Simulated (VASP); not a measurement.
# Sr in VASP: single point with PBE

Aim: the single point of Sr with PBE.

Program: VASP 6.6.1. These are calculated values, not measurements. Logs are shortened: lines on timing, memory, paths and dates and some standing lists are left out, and cuts for length are marked.

## Step 1: The cell of the first run

The cell holds a sublattice, 2 atoms: a = 6.110 Å, b = 6.110 Å, c = 6.110 Å, α = 60.00°, β = 60.00°, γ = 60.00°.

## Step 2: Single point, PBE

Input file INCAR:

```
SYSTEM = Sr
PREC = Accurate ; ENCUT = 400
EDIFF = 1E-6 ; ISMEAR = 0
SIGMA = 0.1 ; LREAL = .False.
LASPH = .True. ; NELM = 120
ALGO = Normal ; ISIF = 2
LWAVE = .False. ; LCHARG = .False.
GGA = PE ; NBANDS = 17
GGA_COMPAT = .False.
```

Input file KPOINTS:

```
Automatic mesh
0
Gamma
  6 6 6
  0 0 0
```

Input file POSCAR:

```
Sr
1.0
    0.0000000000      4.3207610000      4.3207610000
    4.3207610000      0.0000000000      4.3207610000
    4.3207610000      4.3207610000      0.0000000000
Sr
2
Direct
    0.2500000000      0.2500000000      0.2500000000
    0.7500000000      0.7500000000      0.7500000000
```

Potentials or basis: VASP PAW PBE potentials, release 64 (Sr_sv).

Launch:

```bash
$ cat potpaw_PBE.64/Sr_sv/POTCAR > POTCAR
$ mpirun -np 1 vasp_std > vasp.out
```

OUTCAR:

```text
SYSTEM = Sr
   PREC = Accurate
   ENCUT = 400
   EDIFF = 1E-6
   ISMEAR = 0
   LREAL = .False.
   LASPH = .True.
   NELM = 120
   ISIF = 2
   GGA = PE

 ion  position               nearest neighbor table
   1  0.250  0.250  0.250-   2 4.32   2 4.32   2 4.32   2 4.32   2 4.32   2 4.32
   2  0.750  0.750  0.750-   1 4.32   1 4.32   1 4.32   1 4.32   1 4.32   1 4.32

  LATTYP: Found a face centered cubic cell.
 ALAT       =     8.6415220000

  Lattice vectors:

 A1 = (   0.0000000000,   4.3207610000,   4.3207610000)
 A2 = (   4.3207610000,   0.0000000000,   4.3207610000)
 A3 = (   4.3207610000,   4.3207610000,   0.0000000000)

Analysis of symmetry for initial positions (statically):
=====================================================================
 Subroutine PRICEL returns following result:

  LATTYP: Found a simple cubic cell.
 ALAT       =     4.3207610000

  Lattice vectors:

 A1 = (  -4.3207610000,   0.0000000000,   0.0000000000)
 A2 = (   0.0000000000,   0.0000000000,   4.3207610000)
 A3 = (   0.0000000000,   4.3207610000,   0.0000000000)

   2 primitive cells build up your supercell.

 Routine SETGRP: Setting up the symmetry group for a
 face centered cubic supercell.

 Subroutine GETGRP returns: Found 48 space group operations
 (whereof 48 operations were pure point group operations)
 out of a pool of 48 trial point group operations.

The static configuration has the point symmetry O_h .

Analysis of symmetry for dynamics (positions and initial velocities):
=====================================================================
 Subroutine PRICEL returns following result:

  LATTYP: Found a simple cubic cell.
 ALAT       =     4.3207610000

  Lattice vectors:

 A1 = (  -4.3207610000,   0.0000000000,   0.0000000000)
 A2 = (   0.0000000000,   0.0000000000,   4.3207610000)
 A3 = (   0.0000000000,   4.3207610000,   0.0000000000)

   2 primitive cells build up your supercell.

 Routine SETGRP: Setting up the symmetry group for a
 face centered cubic supercell.

 Subroutine GETGRP returns: Found 48 space group operations
 (whereof 48 operations were pure point group operations)
 out of a pool of 48 trial point group operations.

The dynamic configuration has the point symmetry O_h .

 Subroutine INISYM returns: Found 48 space group operations
 (whereof 48 operations are pure point group operations),
 and found     2 'primitive' translations

----------------------------------------------------------------------------------------

                                     Primitive cell

  volume of cell :      80.6642

  direct lattice vectors                    reciprocal lattice vectors
    -4.320761000  0.000000000  0.000000000    -0.231440711  0.000000000  0.000000000
     0.000000000  0.000000000  4.320761000     0.000000000  0.000000000  0.231440711
     0.000000000  4.320761000  0.000000000     0.000000000  0.231440711  0.000000000

  length of vectors
     4.320761000  4.320761000  4.320761000     0.231440711  0.231440711  0.231440711

  position of ions in fractional coordinates (direct lattice)
     0.500000000  0.500000000  0.500000000

  ion indices of the primitive-cell ions
   primitive index   ion index
                 1           1

----------------------------------------------------------------------------------------

 KPOINTS: Automatic mesh

Automatic generation of k-mesh.
 Grid dimensions read from file:
 generate k-points for:    6    6    6

 Generating k-lattice:

  Cartesian coordinates                     Fractional coordinates (reciprocal lattice)
    -0.019286726  0.019286726  0.019286726     0.166666667  0.000000000  0.000000000
     0.019286726 -0.019286726  0.019286726     0.000000000  0.166666667  0.000000000
     0.019286726  0.019286726 -0.019286726     0.000000000  0.000000000  0.166666667

  Length of vectors
     0.033405589  0.033405589  0.033405589

  Shift w.r.t. Gamma in fractional coordinates (k-lattice)
     0.000000000  0.000000000  0.000000000

 Subroutine IBZKPT returns following result:
 ===========================================

 Found     16 irreducible k-points:

 Following reciprocal coordinates:
            Coordinates               Weight
  0.000000  0.000000  0.000000      1.000000
  0.166667  0.000000  0.000000      8.000000
  0.333333  0.000000  0.000000      8.000000
  0.500000  0.000000  0.000000      4.000000
  0.166667  0.166667  0.000000      6.000000
  0.333333  0.166667  0.000000     24.000000
[... 8 lines left out ...]
 -0.333333  0.333333  0.166667     24.000000
 -0.333333  0.500000  0.166667     12.000000
   k-points           NKPTS =     16   k-points in BZ     NKDIM =     16   number of bands    NBANDS=     17
   number of dos      NEDOS =    301   number of ions     NIONS =      2
   total plane-waves  NPLWV =  64000
   dimension x,y,z NGX =    40 NGY =   40 NGZ =   40
   dimension x,y,z NGXF=    80 NGYF=   80 NGZF=   80
   ions per type =               2
   NGX,Y,Z   is equivalent  to a cutoff of  10.88, 10.88, 10.88 a.u.
   NGXF,Y,Z  is equivalent  to a cutoff of  21.77, 21.77, 21.77 a.u.
 SYSTEM =  Sr
   PREC   = accura    normal or accurate (medium, high low for compatibility)
   ISTART =      0    job   : 0-new  1-cont  2-samecut
   ICHARG =      2    charge: 1-file 2-atom 10-const
   ISPIN  =      1    spin polarized calculation?
   LNONCOLLINEAR =      F non collinear calculations
   LSORBIT =      F    spin-orbit coupling
   LASPH  =      T    aspherical Exc in radial PAW
   ENCUT  =  400.0 eV  29.40 Ry    5.42 a.u.   9.96  9.96  9.96*2*pi/ulx,y,z
   NELM   =    120;   NELMIN=  2; NELMDL= -5     # of ELM steps
   EDIFF  = 0.1E-05   stopping-criterion for ELM
   LREAL  =      F    real-space projection
   EDIFFG = 0.1E-04   stopping-criterion for IOM
   NSW    =      0    number of steps for IOM
   IBRION =     -1    ionic relax: 0-MD 1-quasi-New 2-CG
   NFREE  =      0    steps in history (QN), initial steepest desc. (CG)
   ISIF   =      2    stress and relaxation
   ISYM   =      2    0-nonsym 1-usesym 2-fastsym
   POTIM  = 0.5000    time-step for ionic-motion
   TEBEG  =    0.0;   TEEND  =   0.0 temperature during run
   PSTRESS=    0.0 pullay stress
   NELECT =      20.0000    total number of electrons
   NUPDOWN=      -1.0000    fix difference up-down
   EMIN   =  10.00;   EMAX   =-10.00  energy-range for DOS
   EFERMI =   0.00;   METHOD = LEGACY
   ISMEAR =     0;   SIGMA  =   0.10  broadening in eV -4-tet -1-fermi 0-gaus
   EFERMI_NEDOS =   21; number of points for ismear=-14 and -15
   IALGO  =     38    algorithm
   IMIX   =      4    mixing-type and parameters
     AMIX     =   0.40;   BMIX     =  1.00
     AMIX_MAG =   1.60;   BMIX_MAG =  1.00
  volume/ion in A,a.u.               =      80.66       544.35
  Fermi-wavevector in a.u.,A,eV,Ry     =   0.816296  1.542577  9.066105  0.666340
  Thomas-Fermi vector in A             =   1.926539
   LORBIT       =      0    0 simple, 1 ext, 2 COOP (PROOUT), +10 PAW based schemes
   GGA     = PE    functional components
   LHFCALC =     F    Hartree Fock is set to
   AEXX    =    0.0000 exact exchange contribution
   IVDW    =     0    specifies the selected vdW correction
   LEPSILON=     F    determine dielectric tensor
   LRPA    =     F    only Hartree local field effects (RPA)
 non-spin polarized calculation
 Gauss-broadening in eV      SIGMA  =   0.10
  energy-cutoff  :      400.00
  volume of cell :      161.33
 maximum number of plane-waves:      2954
   NGX = 19   NGY = 19   NGZ = 19

 number of electron      20.0000001 magnetization

 Free energy of the ion-electron system (eV)
  ---------------------------------------------------
  ext. energy  EPLUGINS =         0.00000000
  ---------------------------------------------------
  free energy    TOTEN  =        -2.23822859 eV

  energy without entropy =       -2.21436831  energy(sigma->0) =       -2.22629845

 E-fermi :   0.3768     XC(G=0):  -6.2602

 val. band max:        0.3591436748   @ k =   0.5000   0.3333   0.1667
 cond. band min:       0.4078326410   @ k =   0.5000   0.3333   0.1667
 fundamental gap:      0.0486889663
 Fermi energy:         0.3768474147

 k-point     1 :       0.0000    0.0000    0.0000
  band No.  band energies     occupation
      1     -37.0390      2.00000
      2     -37.0281      2.00000
      3     -19.0069      2.00000
      4     -19.0069      2.00000
      5     -19.0069      2.00000
      6     -18.9398      2.00000
[... 9 lines left out ...]
     16       3.6917      0.00000
     17       3.6918      0.00000

 k-point     2 :       0.1667    0.0000    0.0000
  band No.  band energies     occupation
      1     -37.0383      2.00000
      2     -37.0288      2.00000
      3     -19.0030      2.00000
      4     -19.0026      2.00000
      5     -19.0026      2.00000
      6     -18.9450      2.00000
[... 9 lines left out ...]
     16       3.2609      0.00000
     17       3.2609      0.00000

 k-point     3 :       0.3333    0.0000    0.0000
  band No.  band energies     occupation
      1     -37.0363      2.00000
      2     -37.0308      2.00000
      3     -18.9920      2.00000
      4     -18.9906      2.00000
      5     -18.9906      2.00000
      6     -18.9586      2.00000
[... 9 lines left out ...]
     16       2.7398      0.00000
     17       2.7771      0.00000

 k-point     4 :       0.5000    0.0000    0.0000
  band No.  band energies     occupation
      1     -37.0335      2.00000
      2     -37.0335      2.00000
      3     -18.9759      2.00000
      4     -18.9759      2.00000
      5     -18.9740      2.00000
      6     -18.9740      2.00000
[... 9 lines left out ...]
     16       2.3088      0.00000
     17       2.7512      0.00000

 k-point     5 :       0.1667    0.1667    0.0000
  band No.  band energies     occupation
      1     -37.0381      2.00000
      2     -37.0290      2.00000
      3     -19.0091      2.00000
      4     -19.0091      2.00000
      5     -18.9869      2.00000
      6     -18.9613      2.00000
[... 9 lines left out ...]
     16       3.5723      0.00000
     17       3.5753      0.00000

 k-point     6 :       0.3333    0.1667    0.0000
  band No.  band energies     occupation
      1     -37.0367      2.00000
      2     -37.0304      2.00000
      3     -19.0066      2.00000
      4     -19.0063      2.00000
      5     -18.9815      2.00000
      6     -18.9679      2.00000
[... 9 lines left out ...]
     16       3.0620      0.00000
     17       3.1048      0.00000

 k-point     7 :       0.5000    0.1667    0.0000
  band No.  band energies     occupation
      1     -37.0344      2.00000
      2     -37.0326      2.00000
      3     -18.9995      2.00000
      4     -18.9957      2.00000
      5     -18.9947      2.00000
      6     -18.9544      2.00000
[... 9 lines left out ...]
     16       2.6055      0.00000
     17       2.7374      0.00000

 k-point     8 :      -0.3333    0.1667    0.0000
  band No.  band energies     occupation
      1     -37.0351      2.00000
      2     -37.0319      2.00000
      3     -19.0103      2.00000
      4     -18.9787      2.00000
      5     -18.9774      2.00000
      6     -18.9718      2.00000
[... 9 lines left out ...]
     16       2.4722      0.00000
     17       2.6666      0.00000
[... 43 lines left out ...]
      1     -37.0351      2.00000
      2     -37.0319      2.00000
      3     -19.0179      2.00000
      4     -19.0103      2.00000
      5     -19.0100      2.00000
      6     -18.9387      2.00000
[... 9 lines left out ...]
     16       2.7331      0.00000
     17       2.9641      0.00000

 k-point    12 :      -0.3333    0.3333    0.0000
  band No.  band energies     occupation
      1     -37.0335      2.00000
      2     -37.0335      2.00000
      3     -19.0202      2.00000
      4     -18.9978      2.00000
      5     -18.9968      2.00000
      6     -18.9525      2.00000
[... 9 lines left out ...]
     16       2.2375      0.00000
     17       3.0546      0.00000

 k-point    13 :       0.5000    0.5000    0.0000
  band No.  band energies     occupation
      1     -37.0353      2.00000
      2     -37.0317      2.00000
      3     -19.0247      2.00000
      4     -19.0156      2.00000
      5     -19.0156      2.00000
      6     -18.9330      2.00000
[... 9 lines left out ...]
     16       2.8544      0.00000
     17       2.8548      0.00000

 k-point    14 :       0.5000    0.3333    0.1667
  band No.  band energies     occupation
      1     -37.0353      2.00000
      2     -37.0317      2.00000
      3     -19.0157      2.00000
      4     -19.0016      2.00000
      5     -18.9931      2.00000
      6     -18.9557      2.00000
[... 9 lines left out ...]
     16       2.6212      0.00000
     17       2.9816      0.00000

 k-point    15 :      -0.3333    0.3333    0.1667
  band No.  band energies     occupation
      1     -37.0335      2.00000
      2     -37.0335      2.00000
      3     -19.0141      2.00000
      4     -19.0141      2.00000
      5     -18.9746      2.00000
      6     -18.9746      2.00000
[... 9 lines left out ...]
     16       2.2616      0.00000
     17       3.0153      0.00000

 k-point    16 :      -0.3333    0.5000    0.1667
  band No.  band energies     occupation
      1     -37.0344      2.00000
      2     -37.0326      2.00000
      3     -19.0225      2.00000
      4     -19.0179      2.00000
      5     -18.9951      2.00000
      6     -18.9538      2.00000
[... 9 lines left out ...]
     16       2.5408      0.00000
     17       2.9243      0.00000

------------------------ aborting loop because EDIFF is reached ----------------------------------------

  FORCE on cell =-STRESS in cart. coord.  units (eV):
  Direction    XX          YY          ZZ          XY          YZ          ZX
  --------------------------------------------------------------------------------------
  -------------------------------------------------------------------------------------
  Total       -1.3774920     -1.3774920     -1.3774920     -0.0000000     -0.0000000      0.0000000
  in kB      -13.6800897    -13.6800897    -13.6800897     -0.0000000     -0.0000000      0.0000000
  external PRESSURE =     -13.6800897 kB  Pullay stress =       0.0000000 kB

 VOLUME and BASIS-vectors are now :
 -----------------------------------------------------------------------------
  energy-cutoff  :      400.00
  volume of cell :      161.33
      direct lattice vectors                 reciprocal lattice vectors
     0.000000000  4.320761000  4.320761000    -0.115720356  0.115720356  0.115720356
     4.320761000  0.000000000  4.320761000     0.115720356 -0.115720356  0.115720356
     4.320761000  4.320761000  0.000000000     0.115720356  0.115720356 -0.115720356

 POSITION                                       TOTAL-FORCE (eV/Angst)
 -----------------------------------------------------------------------------------
      2.16038      2.16038      2.16038         0.000000     -0.000000      0.000000
      6.48114      6.48114      6.48114         0.000000      0.000000     -0.000000
 -----------------------------------------------------------------------------------
    total drift:                                0.000000     -0.000000      0.000000

  FREE ENERGIE OF THE ION-ELECTRON SYSTEM (eV)
  ---------------------------------------------------
  free  energy   TOTEN  =        -2.2382285949 eV

  energy  without entropy=       -2.2143683076  energy(sigma->0) =       -2.22629845
```

Run time: 31 s. Hardware: 1 thread of Intel Xeon 8259CL, shared host; peak memory 0.23 GiB.

What came out:

| Quantity | Value |
| --- | --- |
| Free energy | -2.2382 eV |
| Pressure | -1.4 GPa |
| Band gap on the k mesh | zero (band 10 reaches 1.06 eV, above the bottom of band 11 at 0.10 eV) |
